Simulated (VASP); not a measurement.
A run of VASP 6.6.1:

The input INCAR:

```
ALGO = Normal
EDIFF = 1E-8
ENCUT = 600
GGA = PE
IBRION = 6
ISIF = 3
ISMEAR = 0
LASPH = T
LCHARG = F
LREAL = F
LWAVE = F
NBANDS = 16
NELM = 100
NFREE = 2
NSW = 1
POTIM = 0.015
PREC = Accurate
SIGMA = 0.01
```

Contents of KPOINTS:

```
k-points
0
Gamma
  9 9 6
```

POSCAR

```
AlN
1.0
    3.1302368248      0.0000000000      0.0000000000
   -1.5651184124      2.7108646101      0.0000000000
    0.0000000000      0.0000000000      5.0179710781
Al N
2 2
Direct
    0.3333333333      0.6666666667     -0.0007718297
    0.6666666667      0.3333333333      0.4992281703
    0.3333333333      0.6666666667      0.3807718297
    0.6666666667      0.3333333333      0.8807718297
```

Potentials or basis: VASP PAW PBE potentials, release 64 (Al, N).

Command:

```sh
$ cat potpaw_PBE.64/Al/POTCAR potpaw_PBE.64/N/POTCAR > POTCAR
$ mpirun -np 1 vasp_std > vasp.out
```

Hardware: 1 thread of Oxide Virtual Turin-like Processor, with other jobs on the host.

Problem. Estimate the wall time of this run.

Solution. Run time: 16 min on 1 thread of Oxide Virtual Turin-like Processor, with other jobs on the host, peak memory 0.39 GiB. Counts: scf iterations 208, k points 48.
